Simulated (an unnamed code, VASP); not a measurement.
# One calculation of As, two programs

```
CELL_PARAMETERS angstrom
4.69391 0.00000 0.00000
-2.34695 4.06504 0.00000
0.00000 0.00000 2.87736
ATOMIC_POSITIONS crystal
As 0.00000 0.00000 0.00000
As 0.33333 0.66667 0.50000
As 0.66667 0.33333 0.50000
```

Alike in both runs: task relaxation of cell and atoms; functional BLYP; k mesh 8 × 8 × 11; occupations fermi-dirac, width 0.1 eV; no spin polarisation.

```csv
,VASP,unnamed code
version,VASP 6.6.1,unnamed code
potentials or method,"VASP PAW PBE potentials, release 64 (As), cutoff 600 eV","plane waves (420 eV) with PAW, scalar-relativistic"
valence electrons in the cell,15,45
```

The unnamed code gave:

```
relaxed volume (Å³/atom)                                     : 21.23
relaxed cell length with the largest relative difference (Å) : 2.922
```

Question: Estimate VASP's values.

Answer: Relaxed volume (Å³/atom): 21.32; relaxed cell length with the largest relative difference (Å): 2.927.

VASP's potentials were made for PBE, not for BLYP. VASP's potentials hold 15 valence electrons a cell and the unnamed code's 45, so a difference there can come from the potentials and not from the codes.

Noted on VASP's run: the volume moved by over 15 %.
